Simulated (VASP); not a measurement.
# Te2Pt (P-3m1) in VASP: vibrations by perturbation theory with PBE

Aim: the vibrations by perturbation theory of Te2Pt with PBE.

Everything below comes from runs of VASP 6.6.1. Logs are shortened: lines on timing, memory, paths and dates and some standing lists are left out, and cuts for length are marked.

### 1 The cell of the first run

The structure is trigonal, space group P-3m1 (No. 164). The conventional cell has a = 4.088 Å, b = 4.088 Å, c = 5.380 Å, α = 90.00°, β = 90.00°, γ = 120.00°. Within 3.7 Å of Te (site symmetry 3m) lie 3 Pt at 2.73 Å and 6 Te at 3.55 to 3.61 Å. Within 3.6 Å of Pt (site symmetry -3m) lie 6 Te at 2.73 Å.

### 2 Vibrations by perturbation theory, PBE

INCAR reads:

```
PREC = Accurate ; ENCUT = 500
EDIFF = 1E-8 ; ISMEAR = -1
SIGMA = 0.15 ; LREAL = False
LASPH = True ; NELM = 120
ALGO = Normal ; ISIF = 2
LWAVE = False ; LCHARG = True
GGA = PE ; NBANDS = 18
IBRION = 8 ; NSW = 1
GGA_COMPAT = False
```

KPOINTS reads:

```
Automatic mesh
0
Gamma
  12 12 10
```

POSCAR reads:

```
Te2Pt
1.0
    4.0884064207      0.0000000000      0.0000000000
   -2.0442032104      3.5406638213      0.0000000000
    0.0000000000      0.0000000000      5.3796081212
Te Pt
2 1
Direct
    0.3333333333      0.6666666667      0.2538433908
    0.6666666667      0.3333333333      0.7461566092
    0.0000000000      0.0000000000      0.0000000000
```

Potentials or basis: VASP PAW PBE potentials, release 64 (Te, Pt).

The run is started by

```
$ cat potpaw_PBE.64/Te/POTCAR potpaw_PBE.64/Pt/POTCAR > POTCAR
$ mpirun -np 1 vasp_std > vasp.out
```

OUTCAR:

```text
PREC = Accurate
   ENCUT = 500
   EDIFF = 1E-8
   ISMEAR = -1
   LREAL = False
   LASPH = True
   NELM = 120
   ISIF = 2
   GGA = PE
   IBRION = 8
   NSW = 1

 ion  position               nearest neighbor table
   1  0.333  0.667  0.254-   3 2.73   3 2.73   3 2.73   2 3.55   2 3.55   2 3.55   2 3.61   2 3.61
                             2 3.61
   2  0.667  0.333  0.746-   3 2.73   3 2.73   3 2.73   1 3.55   1 3.55   1 3.55   1 3.61   1 3.61
                             1 3.61
   3  0.000  0.000  0.000-   1 2.73   2 2.73   2 2.73   1 2.73   2 2.73   1 2.73

  LATTYP: Found a hexagonal cell.
 ALAT       =     4.0884064207
 C/A-ratio  =     1.3158202898

  Lattice vectors:

 A1 = (   4.0884064207,   0.0000000000,   0.0000000000)
 A2 = (  -2.0442032104,   3.5406638213,   0.0000000000)
 A3 = (   0.0000000000,   0.0000000000,   5.3796081212)

Analysis of symmetry for initial positions (statically):
=====================================================================
 Subroutine PRICEL returns:
 Original cell was already a primitive cell.

 Routine SETGRP: Setting up the symmetry group for a
 hexagonal supercell.

 Subroutine GETGRP returns: Found 12 space group operations
 (whereof 12 operations were pure point group operations)
 out of a pool of 24 trial point group operations.

The static configuration has the point symmetry D_3d.

Analysis of symmetry for dynamics (positions and initial velocities):
=====================================================================
 Subroutine PRICEL returns:
 Original cell was already a primitive cell.

 Routine SETGRP: Setting up the symmetry group for a
 hexagonal supercell.

 Subroutine GETGRP returns: Found 12 space group operations
 (whereof 12 operations were pure point group operations)
 out of a pool of 24 trial point group operations.

The dynamic configuration has the point symmetry D_3d.

 Subroutine INISYM returns: Found 12 space group operations
 (whereof 12 operations are pure point group operations),
 and found     1 'primitive' translations

----------------------------------------------------------------------------------------

                                     Primitive cell

  volume of cell :      77.8734

  direct lattice vectors                    reciprocal lattice vectors
     4.088406421  0.000000000  0.000000000     0.244594078  0.141216457  0.000000000
    -2.044203210  3.540663821  0.000000000     0.000000000  0.282432914  0.000000000
     0.000000000  0.000000000  5.379608121     0.000000000  0.000000000  0.185887146

  length of vectors
     4.088406421  4.088406421  5.379608121     0.282432914  0.282432914  0.185887146

  position of ions in fractional coordinates (direct lattice)
     0.333333333  0.666666667  0.253843391
     0.666666667  0.333333333  0.746156609
     0.000000000  0.000000000  0.000000000

  ion indices of the primitive-cell ions
   primitive index   ion index
                 1           1
                 2           2
                 3           3

----------------------------------------------------------------------------------------

 KPOINTS: Automatic mesh

Automatic generation of k-mesh.
 Grid dimensions read from file:
 generate k-points for:   12   12   10

 Generating k-lattice:

[... 93 lines left out ...]
  energy-cutoff  :      500.00
  volume of cell :       77.87
 maximum number of plane-waves:      2005
 NGX is ok and might be reduce to    30

--------------------------------------- Ionic step        1  -------------------------------------------

 number of electron      21.9999999 magnetization

 Free energy of the ion-electron system (eV)
  ---------------------------------------------------
  ext. energy  EPLUGINS =         0.00000000
  ---------------------------------------------------
  free energy    TOTEN  =       -13.61631515 eV

  energy without entropy =      -13.52695031  energy(sigma->0) =      -13.57163273

 E-fermi :   7.8144     XC(G=0): -10.2296

 val. band max:        7.8097279655   @ k =  -0.0833   0.3333   0.2000
 cond. band min:       7.8243178923   @ k =   0.0000   0.2500   0.2000
 fundamental gap:      0.0145899267
 Fermi energy:         7.8143832022

 k-point     1 :       0.0000    0.0000    0.0000
  band No.  band energies     occupation
      1      -5.7612      2.00000
      2      -2.7743      2.00000
      3       1.4998      2.00000
      4       2.4160      2.00000
      5       2.4160      2.00000
      6       4.2894      2.00000
[... 481 lines left out ...]
      5       2.7324      2.00000
      6       3.9068      2.00000
[... 10 lines left out ...]
     17      14.7461      0.00000
     18      15.0287      0.00000

 [... further k-points ...]

------------------------ aborting loop because EDIFF is reached ----------------------------------------

  FORCE on cell =-STRESS in cart. coord.  units (eV):
  Direction    XX          YY          ZZ          XY          YZ          ZX
  --------------------------------------------------------------------------------------
  -------------------------------------------------------------------------------------
  Total       -0.1024332     -0.1024332     -0.0810353      0.0000000      0.0000000     -0.0000000
  in kB       -2.1074726     -2.1074726     -1.6672292      0.0000000      0.0000000     -0.0000000
  external PRESSURE =      -1.9607248 kB  Pullay stress =       0.0000000 kB

 VOLUME and BASIS-vectors are now :
 -----------------------------------------------------------------------------
  energy-cutoff  :      500.00
  volume of cell :       77.87
      direct lattice vectors                 reciprocal lattice vectors
     4.088406421  0.000000000  0.000000000     0.244594078  0.141216457  0.000000000
    -2.044203210  3.540663821  0.000000000     0.000000000  0.282432914  0.000000000
     0.000000000  0.000000000  5.379608121     0.000000000  0.000000000  0.185887146

 POSITION                                       TOTAL-FORCE (eV/Angst)
 -----------------------------------------------------------------------------------
     -0.00000      2.36044      1.36558        -0.000000     -0.000000     -0.009448
      2.04420      1.18022      4.01403         0.000000      0.000000      0.009448
      0.00000      0.00000      0.00000         0.000000      0.000000     -0.000000
 -----------------------------------------------------------------------------------
    total drift:                                0.000000     -0.000000      0.000000

  FREE ENERGIE OF THE ION-ELECTRON SYSTEM (eV)
  ---------------------------------------------------
  free  energy   TOTEN  =       -13.6163151535 eV

  energy  without entropy=      -13.5269503146  energy(sigma->0) =      -13.57163273

[... ionic steps 2 to 9 ...]

--------------------------------------- Ionic step       10  -------------------------------------------

------------------------ aborting loop because EDIFF is reached ----------------------------------------

[... ionic steps 11 to 11 ...]

--------------------------------------- Ionic step       12  -------------------------------------------

 Free energy of the ion-electron system (eV)
  ---------------------------------------------------
  ---------------------------------------------------
  free energy    TOTEN  =        -0.26533241 eV

  energy without entropy =       -0.26533241

------------------------ aborting loop because EDIFF is reached ----------------------------------------

 INTERNAL STRAIN TENSOR  FOR ION    3  DIRECTION 3   (eV/Angst):
 -----------------------------------------------------------------------------
    -0.00834 -0.00000 -0.00000
     0.00000 -0.00834  0.00000
    -0.00000  0.00000 -0.00753

 INTERNAL STRAIN TENSOR FOR ION    3 for displacements in x,y,z  (eV/Angst):
          X           Y           Z          XY          YZ          ZX
  --------------------------------------------------------------------------------
  x     0.00000     0.00000     0.00000     0.00000     0.00000     0.00000
  y     0.00000     0.00000     0.00000     0.00000     0.00000     0.00000
  z     0.00000     0.00000     0.00000     0.00000     0.00000     0.00000

 SECOND DERIVATIVES (NOT SYMMETRIZED)
 ------------------------------------
               1X          1Y          1Z          2X          2Y          2Z          3X          3Y          3Z
  1X    -5.001613    0.000000    0.000000   -0.229985    0.000000    0.000000    5.231598   -0.000000   -0.000000
  1Y     0.000000   -5.001613   -0.000000    0.000000   -0.229985   -0.000000   -0.000000    5.231598   -0.000000
  1Z     0.000000    0.000000   -7.169067   -0.000000   -0.000000    2.310764    0.000000   -0.000000    4.858303
  2X    -0.229985    0.000000    0.000000   -5.001613    0.000000    0.000000    5.231598   -0.000000   -0.000000
  2Y     0.000000   -0.229985   -0.000000    0.000000   -5.001613   -0.000000   -0.000000    5.231598   -0.000000
  2Z    -0.000000   -0.000000    2.310764    0.000000    0.000000   -7.169067    0.000000   -0.000000    4.858303
  3X     5.234076   -0.000000    0.000000    5.234076   -0.000000    0.000000  -10.468152    0.000000    0.000000
  3Y    -0.000000    5.234076    0.000000   -0.000000    5.234076    0.000000    0.000000  -10.468152    0.000000
  3Z     0.000000    0.000000    4.860356    0.000000    0.000000    4.860356   -0.000000    0.000000   -9.720711

 Eigenvectors and eigenvalues of the dynamical matrix
 ----------------------------------------------------

   1 f  =    4.809897 THz    30.221477 2PiTHz  160.440909 cm-1    19.892129 meV
             X         Y         Z           dx          dy          dz
     -0.000000  2.360443  1.365578     0.388893   -0.255587    0.000000
      2.044203  1.180221  4.014030     0.388893   -0.255587   -0.000000
      0.000000  0.000000  0.000000    -0.629190    0.413514    0.000000
[... 43 lines left out ...]
   9 f/i=    0.000564 THz     0.003546 2PiTHz    0.018825 cm-1     0.002334 meV
             X         Y         Z           dx          dy          dz
     -0.000000  2.360443  1.365578     0.055075    0.529532    0.000000
      2.044203  1.180221  4.014030     0.055075    0.529532   -0.000000
      0.000000  0.000000  0.000000     0.068082    0.654592    0.000000

--------------------------------------------------------------------------------------------------------

 ELASTIC MODULI CONTR FROM IONIC RELAXATION (kBar)
 Direction    XX          YY          ZZ          XY          YZ          ZX
 --------------------------------------------------------------------------------
 XX        -370.9722   -231.8969   -400.2036      0.0000    163.2221     -0.0000
 YY        -231.8969   -370.9722   -400.2036      0.0000   -163.2221      0.0000
 ZZ        -400.2036   -400.2036   -531.3355      0.0000     -0.0000      0.0000
 XY           0.0000      0.0000      0.0000    -69.5377      0.0000    138.6704
 YZ         163.2221   -163.2221     -0.0000      0.0000   -383.1228      0.0000
 ZX          -0.0000      0.0000      0.0000    138.6704      0.0000   -276.5334
 --------------------------------------------------------------------------------
```

It took 52 min on 1 thread of Oxide Virtual Turin-like, shared host; peak memory 1.8 GiB.

Results:

| Property | Result |
| --- | --- |
| Highest phonon frequency at Γ, LO-TO splitting left out | 160 cm⁻¹ |

Phonon frequencies in cm⁻¹ (negative: imaginary):
```tsv
q point	frequencies
(0.000, 0.000, 0.000)	0 0 0 101 101 142 155 160 160
```

Caveat: spin-orbit coupling is left out, which moves the levels of the heavy elements.
